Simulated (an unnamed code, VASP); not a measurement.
One calculation of CsH, two programs

Contents of POSCAR:

```
CsH
1.0
   -0.0116505821      3.4835240349      3.4835240349
    3.4835240349     -0.0116505821      3.4835240349
    3.4835240349      3.4835240349     -0.0116505821
Cs H
1 1
Direct
    0.0000000000      0.0000000000      0.0000000000
    0.2500000000      0.2500000000      0.2500000000
```

Contents of INCAR.step1:

```
SYSTEM = CsH
PREC = Accurate
ENCUT = 520
ISMEAR = 0
SIGMA = 0.01
LREAL = .False.
LASPH = .True.
NELM = 60
NBANDS = 12
GGA = PE
ALGO = Normal
EDIFF = 1E-4
LWAVE = .True.
LCHARG = .False.
```

The input INCAR.step2:

```
SYSTEM = CsH
PREC = Accurate
ENCUT = 520
EDIFF = 1E-6
ISMEAR = 0
SIGMA = 0.01
LREAL = .False.
LASPH = .True.
NELM = 60
ALGO = Normal
ISIF = 2
LWAVE = .False.
LCHARG = .True.
METAGGA = R2SCAN
LMIXTAU = .True.
LELF = .True.
LVHAR = .True.
NBANDS = 12
ISTART = 1
```

Contents of KPOINTS:

```
Automatic mesh
0
Gamma
  6 6 6
  0 0 0
```

Input for the unnamed code:

```yaml
crystal:
  lattice:
    - [-0.0116505821, 3.4835240349, 3.4835240349]
    - [3.4835240349, -0.0116505821, 3.4835240349]
    - [3.4835240349, 3.4835240349, -0.0116505821]
  atoms:
    - { symbol: Cs, position: [0.0, 0.0, 0.0] }
    - { symbol: H, position: [0.25, 0.25, 0.25] }
kpoints:
  mp_grid: { grid: [6, 6, 6] }
  band_path:
    path:
      - [0.0, 0.0, 0.0]
      - [-0.5, -0.5, 0.0]
      - [-0.375, -0.375, 0.25]
      - [-0.375, 0.0, 0.375]
      - [0.0, 0.0, 0.5]
      - [-0.5, -0.25, 0.25]
      - [0.25, -0.5, -0.25]
      - [0.0, 0.5, 0.5]
    npoints: 1
hamiltonian:
  xc: r2scan
scf:
  occupations: { method: fixed }
  n_extra_bands: 4
output:
  forces: true
  stress: true
  eigenvalues: true
```

Change from the starting cell: shear_111 strain -0.5%.

Alike in both runs: task single point; functional r2SCAN; k mesh 6 × 6 × 6; no spin polarisation.

|  | VASP | unnamed code |
| --- | --- | --- |
| version | VASP 6.6.1 | unnamed code |
| potentials or method | VASP PAW PBE potentials, release 64 (Cs_sv, H) | plane waves, PAW |
| plane-wave cutoff (eV) | 520 | 500 |
| occupations | gaussian, width 0.01 eV | fixed |
| valence electrons in the cell | 10 | 10 |

```tsv
	VASP	unnamed code	unnamed code less VASP
gap on the k mesh at the Fermi level (eV)	3.15	3.15	+0.004
pressure (GPa)	0.0	0.0	0.00
rms of the force components (eV/Å)	0.004	0.004	-0.0001
```

VASP's potentials were made for PBE, not for r2SCAN. Atom by atom the forces differ by 0.000 eV/Å (rms over components).

Spin-orbit coupling is off throughout.

How long it took:

- unnamed code: 3.8 s of wall time on 2 threads of an Intel Xeon Platinum 8375C (Ice Lake), started by `dft run input.yaml --threads 2 --pin off --max-ram 2211MiB --backend cpu --events-out ev --progress --plain --runs-dir out`.

Each run was timed once on a shared host, so it is rough. A time includes anything else that the run computed. The unnamed code was a development build. These times show the scale of the cost.
